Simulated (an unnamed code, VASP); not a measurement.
# Mg: VASP beside the unnamed code

```
Mg
1.0
    -1.75402    1.75402    1.75402
     1.75402   -1.75402    1.75402
     1.75402    1.75402   -1.75402
Mg
1
Direct
  0.00000 0.00000 0.00000
```

Alike in both runs: functional LDA; k mesh 12 × 12 × 12; occupations fermi-dirac, width 0.1 eV; no spin polarisation.

The unnamed code relaxed the structure, and its values are those at the end. VASP's run is a single point on that final structure, the one shown.

```csv
,VASP,unnamed code
version,VASP 6.6.1,unnamed code
potentials or method,"VASP PAW LDA potentials, release 64 (Mg), cutoff 520 eV","plane waves (420 eV) with PAW, scalar-relativistic"
valence electrons in the cell,2,10
```

```csv
,VASP,unnamed code,unnamed code less VASP
pressure (GPa),-0.3,0.0,+0.33
```

LDA's correlation is that of Perdew and Zunger in VASP and of Perdew and Wang (1992) in the unnamed code. VASP's potentials hold 2 valence electrons a cell and the unnamed code's 10, so a difference there can come from the potentials and not from the codes.

Run times:

- unnamed code: 2.1 s of wall time on 2 threads of an Arm Neoverse V2.

Each time is that of a single run on a host shared with other jobs, which can slow it. The unnamed code's time covers its whole relaxation, of 5 steps. The unnamed code was a development build.
